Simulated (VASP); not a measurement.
Runs of VASP 6.6.1 on BP. The structure is cubic, space group F-43m (No. 216). The conventional cell has a = 4.538 Å, b = 4.538 Å, c = 4.538 Å, α = 90.00°, β = 90.00°, γ = 90.00°. Within 2.6 Å of B (site symmetry -43m) lie 4 P at 1.97 Å. P (site symmetry -43m) has 4 B at 1.97 Å within 2.6 Å. 

```tsv
level	potentials or basis	cutoff (eV)	gap on the mesh (eV)	pressure (GPa)
PBE	VASP PAW PBE potentials, release 64 (B, P)	420	1.25	(a)
PBEsol	VASP PAW PBE potentials, release 64 (B, P)	420	1.14	-1.8
r2SCAN	VASP PAW PBE potentials, release 64 (B, P)	460	1.46	-0.6
LDA	VASP PAW LDA potentials, release 64 (B, P)	420	1.20	(b)
```

Alike in all rows: task electric field gradients; no spin polarisation; cell as given; k mesh 16 × 16 × 16; smearing fermi-dirac 0.02 eV.

Q: Estimate the missing entries.

A: (a) 0.9; (b) -5.3.

Caveats: the PAW data sets were made with another functional, which shifts forces and pressure a little (at least some runs); the cell stands under tension (at least some runs).

A k mesh can miss the band edges.

Timing: 4 timed runs behind this (inputs of 2 atoms) took 15 to 86 s of wall time each, on one MPI rank of Intel Xeon Platinum 8259CL (Skylake/Cascade Lake). Launch command: `mpirun -np 1 vasp_std > vasp.out`. The hosts were shared with other jobs.
